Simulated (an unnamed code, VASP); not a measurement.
One calculation of Cl, two programs

Contents of INCAR:

```
SYSTEM = Cl
ALGO = Normal
EDIFF = 1E-6
ENCUT = 520
GGA = PE
ISIF = 2
ISMEAR = -1
LASPH = .True.
LCHARG = .True.
LELF = .True.
LREAL = .False.
LVHAR = .True.
LWAVE = .False.
NBANDS = 14
NELM = 80
PREC = Accurate
SIGMA = 0.1
```

File KPOINTS:

```
k-points
0
Gamma
  11 11 11
  0 0 0
```

Contents of POSCAR:

```
Cl
1.0
    0.0000000000      3.1287915854      3.1287915854
    3.1287915854      0.0000000000      3.1287915854
    3.1287915854      3.1287915854      0.0000000000
Cl
2
Direct
   -0.1250000000     -0.1250000000     -0.1250000000
    0.1250000000      0.1250000000      0.1250000000
```

Input for the unnamed code:

```yaml
crystal:
  lattice:
    - [0.0, 3.1287915854, 3.1287915854]
    - [3.1287915854, 0.0, 3.1287915854]
    - [3.1287915854, 3.1287915854, 0.0]
  atoms:
    - { symbol: Cl, position: [-0.125, -0.125, -0.125] }
    - { symbol: Cl, position: [0.125, 0.125, 0.125] }
kpoints:
  mp_grid: { grid: [11, 11, 11] }
scf:
  occupations: { method: fermi_dirac, width: 0.1 }
hamiltonian:
  xc: pbe
  pseudopotentials: { kind: paw }
output:
  forces: true
  stress: true
  eigenvalues: true
  populations: true
```

Change from the starting cell: volume scaled by 0.9, PAW files.

Alike in both runs: task single point; functional PBE; k mesh 11 × 11 × 11; occupations fermi-dirac, width 0.1 eV; no spin polarisation.

|  | VASP | unnamed code |
| --- | --- | --- |
| version | VASP 6.6.1 | unnamed code |
| potentials or method | VASP PAW PBE potentials, release 64 (Cl) | PAW with the unnamed code's default frozen-core files, scalar-relativistic |
| plane-wave cutoff (eV) | 520 | 420 |
| valence electrons in the cell | 14 | 14 |

|  | VASP | unnamed code | unnamed code less VASP |
| --- | --- | --- | --- |
| pressure (GPa) | 2.3 | 2.4 | +0.06 |

With one functional, cell and mesh, what is left measures potentials, basis and numerics.

Time and hardware:

|  | unnamed code | VASP |
| --- | --- | --- |
| wall time | 3.9 s | not given |
| run on | 1 thread | 1 core |
| processor | Arm Neoverse V1 | Intel Xeon Platinum 8375C (Ice Lake) |
| launch command | `dft run input.yaml --threads 1 --pin off --max-ram 2048MiB --backend cpu --events-out ev --progress --plain --runs-dir out` | `mpirun -np 1 vasp_std > vasp.out` |

Each run was timed once on a host shared with other jobs, which can slow it. A time includes anything else that the run computed. The unnamed code was a development build.
